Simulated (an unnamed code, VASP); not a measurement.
## Two plane-wave programs on InP

Contents of INCAR:

```
PREC = Accurate ; ENCUT = 400
EDIFF = 1E-6 ; ISMEAR = 0
SIGMA = 0.05 ; LREAL = False
LASPH = True ; NELM = 120
ALGO = Normal ; ISIF = 2
LWAVE = False ; LCHARG = False
LDIPOL = True ; IDIPOL = 3
DIPOL = 0.5 0.5 0.429 ; GGA = PE
IVDW = 12 ; NBANDS = 66
GGA_COMPAT = False ; NELMDL = -8
```

KPOINTS

```
Automatic mesh
0
Gamma
  2 3 1
```

Contents of POSCAR:

```
InP
1.0
    8.3347933365      0.0000000000      0.0000000000
    0.0000000000      5.8935888880      0.0000000000
    0.0000000000      0.0000000000     23.4501966682
In P
6 6
Direct
    0.2500000000      0.5000000000      0.3411485248
    0.7500000000      0.5000000000      0.3411485248
    0.5000000000      0.0986514866      0.4439330537
    0.0000000000     -0.0047712237      0.4285565553
    0.7549159053      0.5360122192      0.5101625194
    0.2450840947      0.5360122192      0.5101625194
    0.5000000000      0.2500000000      0.3411485248
    0.0000000000      0.2500000000      0.3411485248
    0.7318060972      0.8020936031      0.4238231140
    0.2681939028      0.8020936031      0.4238231140
    0.0000000000      0.2789267131      0.5071048317
    0.5000000000      0.3194870338      0.5408766958
```

Input for the unnamed code:

```yaml
crystal:
  lattice:
    - [8.3347933365, 0.0, 0.0]
    - [0.0, 5.893588888, 0.0]
    - [0.0, 0.0, 23.4501966682]
  atoms:
    - { symbol: In, position: [0.25, 0.5, 0.3411485248] }
    - { symbol: In, position: [0.75, 0.5, 0.3411485248] }
    - { symbol: P, position: [0.5, 0.25, 0.3411485248] }
    - { symbol: P, position: [0.0, 0.25, 0.3411485248] }
    - { symbol: In, position: [0.5, 0.0986514866, 0.4439330537] }
    - { symbol: In, position: [0.0, -0.0047712237, 0.4285565553] }
    - { symbol: P, position: [0.7318060972, 0.8020936031, 0.423823114] }
    - { symbol: P, position: [0.2681939028, 0.8020936031, 0.423823114] }
    - { symbol: In, position: [0.7549159053, 0.5360122192, 0.5101625194] }
    - { symbol: In, position: [0.2450840947, 0.5360122192, 0.5101625194] }
    - { symbol: P, position: [0.0, 0.2789267131, 0.5071048317] }
    - { symbol: P, position: [0.5, 0.3194870338, 0.5408766958] }
basis:
  ecutwfc: 420
kpoints:
  mp_grid: { grid: [2, 3, 1] }
hamiltonian:
  xc: pbe
  dispersion: d3bj
scf:
  occupations: { method: gaussian, width: 0.05 }
output:
  forces: true
  eigenvalues: true
  write_density: true
  volumetric_format: npy
efield:
  axis: 3
  dipole_correction: true
  ramp_width: 0.04
```

Alike in both runs: task single point; functional PBE; dispersion D3(BJ); k mesh 2 × 3 × 1; occupations gaussian, width 0.05 eV; no spin polarisation.

```csv
,VASP,unnamed code
version,VASP 6.6.1,unnamed code
potentials or method,"VASP PAW PBE potentials, release 64 (In_d, P)","scalar-relativistic, plane waves, PAW"
plane-wave cutoff (eV),400,420
valence electrons in the cell,108,108
```

|  | VASP | unnamed code | unnamed code less VASP |
| --- | --- | --- | --- |
| gap on the k mesh at the Fermi level (eV) | 0.17 | 0.18 | +0.008 |
| least direct gap on the mesh (eV) | 0.17 | 0.18 | +0.008 |
| rms of the force components (eV/Å) | 0.577 | 0.574 | -0.0033 |

How long it took:

|  | unnamed code | VASP |
| --- | --- | --- |
| wall time | 8 s | not given |
| run on | 4 threads | 1 core |
| processor | Arm Neoverse V2 | virtual AMD Turin |
| launch command | `dft run input.yaml --threads 4 --pin off --max-ram 10240MiB --backend cpu --events-out ev --progress --plain --runs-dir out` | `mpirun -np 1 vasp_std > vasp.out` |

Each time is that of a single run on a shared host, so it is rough. A run may also have computed things that aren't shown. The unnamed code was a development build. These times show the scale of the cost.
